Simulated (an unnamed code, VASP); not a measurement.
One calculation of GaN, two programs

```
CELL_PARAMETERS angstrom
-0.48837 2.03766 2.03766
2.03766 -0.48837 2.03766
2.03766 2.03766 -0.48837
ATOMIC_POSITIONS crystal
Ga 0.00000 0.00000 0.00000
N 0.75000 0.75000 0.75000
```

Alike in both runs: task single point; functional PBE; k mesh 12 × 12 × 12; occupations gaussian, width 0.05 eV; no spin polarisation.

|  | VASP | unnamed code |
| --- | --- | --- |
| version | VASP 6.6.1 | unnamed code |
| potentials or method | VASP PAW PBE potentials, release 64 (Ga_d, N), cutoff 520 eV | scalar-relativistic, plane waves, PAW |
| valence electrons in the cell | 18 | 18 |

```tsv
	VASP	unnamed code	unnamed code less VASP
gap on the k mesh at the Fermi level (eV)	0.45	0.45	0.000
least direct gap on the mesh (eV)	0.53	0.52	-0.008
rms of the force components (eV/Å)	6.837	7.029	+0.1927
```

Atom by atom the forces differ by 0.193 eV/Å (rms over components). The functional is the same, so the differences come from potentials, cutoffs and numerics.

Run times:

|  | VASP | unnamed code |
| --- | --- | --- |
| wall time | not given | 5.5 s |
| run on | 1 core | 1 thread |
| processor | Intel Xeon 6975P-C (Granite Rapids) | Arm Neoverse V1 |
| launch command | `mpirun -np 1 vasp_std > vasp.out` | `dft run input.yaml --threads 1 --pin off --max-ram 2560MiB --backend cpu --events-out ev --progress --plain --runs-dir out` |

Each time is that of a single run on a shared host, so it is rough. A time includes anything else that the run computed. The unnamed code was a development build. These times show the scale of the cost.
